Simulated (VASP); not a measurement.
A run of VASP 6.6.1 is set up as follows.

Contents of INCAR:

```
SYSTEM = LiMg12
PREC     = Accurate       ! precision mode
ENCUT    = 520            ! plane-wave cutoff, eV
EDIFF    = 1E-6           ! SCF threshold, eV
ISMEAR   = 0              ! smearing method
SIGMA    = 0.15           ! smearing width, eV
LREAL    = .FALSE.        ! projectors in reciprocal space
LASPH    = .TRUE.         ! aspherical terms in the spheres
NELM     = 100            ! most SCF steps
ALGO     = Normal         ! electronic algorithm
ISIF     = 2              ! what is computed and relaxed
LWAVE    = .FALSE.        ! write WAVECAR
LCHARG   = .TRUE.         ! write CHGCAR
GGA      = PE             ! functional
LELF     = .TRUE.         ! ELF
LVHAR    = .TRUE.       
NBANDS   = 26             ! bands
```

The input KPOINTS:

```
regular mesh
0
G
  3 3 1
  0 0 0
```

File POSCAR:

```
LiMg12
1.0
    6.4200000000      0.0000000000      0.0000000000
    3.2100000000      5.5598830000      0.0000000000
    0.0000000000      0.0000000000     18.2130400000
Mg Li
12 1
Direct
    0.0000000000      0.0000000000      0.0549057159
    0.5000000000      0.0000000000      0.0549057159
   -0.0000000450      0.5000000899      0.0549057159
    0.4999999550      0.5000000899      0.0549057159
   -0.1660075347      0.3339275305      0.1953618396
    0.3322016941      0.3339199764      0.1955148619
   -0.1660110598      0.8321286617      0.1954269029
    0.3337312255      0.8332901969      0.1950455278
    0.0048342935     -0.0023523876      0.3331566833
    0.4983045982     -0.0019032775      0.3336950339
   -0.0000248737      0.4999905574      0.3437609537
    0.4981151620      0.5041073706      0.3334673948
    0.6706845375      0.1662698658      0.4577868933
```

Potentials or basis: VASP PAW PBE potentials, release 64 (Mg, Li_sv).

Launch:

```console
$ cat potpaw_PBE.64/Mg/POTCAR potpaw_PBE.64/Li_sv/POTCAR > POTCAR
$ mpirun -np 1 vasp_std > vasp.out
```

(1) Predict the band gap on the k mesh.

(2) What does it give for the largest force?

## Answers

(1) zero (an odd number of electrons rules out a gap without spin polarisation).

(2) 0.011 eV/Å.

Caveat: the k points lie up to 0.38 Å⁻¹ apart, too coarse for converged energies and pressures of a metal; there is no dipole correction, which matters where the two faces differ.

Run time: the PBE single point behind this (13 atoms in its input) needed 6.6 min of wall time on one MPI rank of Intel Xeon 8259CL. The host was shared with other jobs, which can slow a run.
